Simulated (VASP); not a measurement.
Here is a VASP 6.6.1 calculation.

Contents of INCAR:

```
SYSTEM = GaN
PREC = Accurate
ENCUT = 600
EDIFF = 1E-6
ISMEAR = 0
SIGMA = 0.02
LREAL = .False.
LASPH = .True.
NELM = 120
ALGO = Normal
ISIF = 2
LWAVE = .False.
LCHARG = .False.
GGA = PE
NBANDS = 16
GGA_COMPAT = .False.
```

KPOINTS

```
regular mesh
0
Gamma
  10 10 10
  0 0 0
```

The input POSCAR:

```
GaN
1.0
    0.0000000000      2.2742385014      2.2742385014
    2.2742385014      0.0000000000      2.2742385014
    2.2742385014      2.2742385014      0.0000000000
Ga N
1 1
Direct
    0.0000000000      0.0000000000      0.0000000000
    0.2500000000      0.2500000000      0.2500000000
```

Potentials or basis: VASP PAW PBE potentials, release 64 (Ga_d, N).

Command:

```console
$ cat potpaw_PBE.64/Ga_d/POTCAR potpaw_PBE.64/N/POTCAR > POTCAR
$ mpirun -np 1 vasp_std > vasp.out
```

(1) What does it give for the band gap on the k mesh?

(2) What does it give for the pressure?

## Answers

(1) 1.55 eV.

(2) 0.0 GPa.

Run time: the PBE single point behind this (2 atoms in its input) took 33 s on one MPI rank of AMD EPYC 7R43 (Zen 3). The host was shared with other jobs.
